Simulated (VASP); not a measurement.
A run of VASP 6.6.1:

The input INCAR:

```
ALGO     = Normal         # electronic algorithm
DIPOL    = 0.5 0.5 0.479
EDIFF    = 1E-7           # SCF threshold, eV
EDIFFG   = -0.04          # ionic threshold
ENCUT    = 520            # plane-wave cutoff, eV
GGA      = PE             # functional
IBRION   = 2              # ionic algorithm
IDIPOL   = 3            
ISIF     = 2              # what is computed and relaxed
ISMEAR   = 0              # smearing method
IVDW     = 12             # dispersion correction
KPAR     = 2            
LASPH    = T              # aspherical terms in the spheres
LCHARG   = F              # write CHGCAR
LDIPOL   = T            
LREAL    = F              # projectors in reciprocal space
LWAVE    = F              # write WAVECAR
NELM     = 60             # most SCF steps
NSW      = 100            # ionic steps
PREC     = Accurate       # precision mode
SIGMA    = 0.05           # smearing width, eV
```

The input KPOINTS:

```
k-points
0
Gamma
  3 3 1
```

Contents of POSCAR:

```
Mo2HS4
1.0
    6.3058975141      0.0000000000      0.0000000000
   -3.1529487571      5.4610674409      0.0000000000
    0.0000000000      0.0000000000     21.2461324035
S Mo H
8 4 2
Selective dynamics
Direct
    0.6666666667      0.3333333333      0.3765391200  F F F
    0.6666666667      0.8333333333      0.3765391200  F F F
    0.1666666667      0.3333333333      0.3765391200  F F F
    0.1666666667      0.8333333333      0.3765391200  F F F
    0.6666666667      0.3333333333      0.5241414724  T T T
    0.6666666667      0.8333333333      0.5241414724  T T T
    0.1666666667      0.3333333333      0.5241414724  T T T
    0.1666666667      0.8333333333      0.5241414724  T T T
    0.3333333333      0.1666666667      0.4503407080  T T T
    0.3333333333      0.6666666667      0.4503407080  T T T
    0.8333333333      0.1666666667      0.4503407080  T T T
    0.8333333333      0.6666666667      0.4503407080  T T T
    0.5314915548      0.2750921699      0.6516423252  T T T
    0.6666666667      0.3333333333      0.6460460126  T T T
```

Potentials or basis: VASP PAW PBE potentials, release 64 (S, Mo_sv, H).

The run is started by

```sh
$ cat potpaw_PBE.64/S/POTCAR potpaw_PBE.64/Mo_sv/POTCAR potpaw_PBE.64/H/POTCAR > POTCAR
$ mpirun -np 2 vasp_std > vasp.out
```

Hardware: 2 MPI ranks on Intel(R) Xeon(R) Platinum 8559C (Emerald Rapids), with other jobs on the host.

**Question.** How long does it take, and how much memory?

**Answer.** Run time: 84 min on 2 MPI ranks on Intel(R) Xeon(R) Platinum 8559C (Emerald Rapids), with other jobs on the host, peak memory 0.93 GiB a rank. Counts: scf iterations 372, k points 5, ion steps 27.
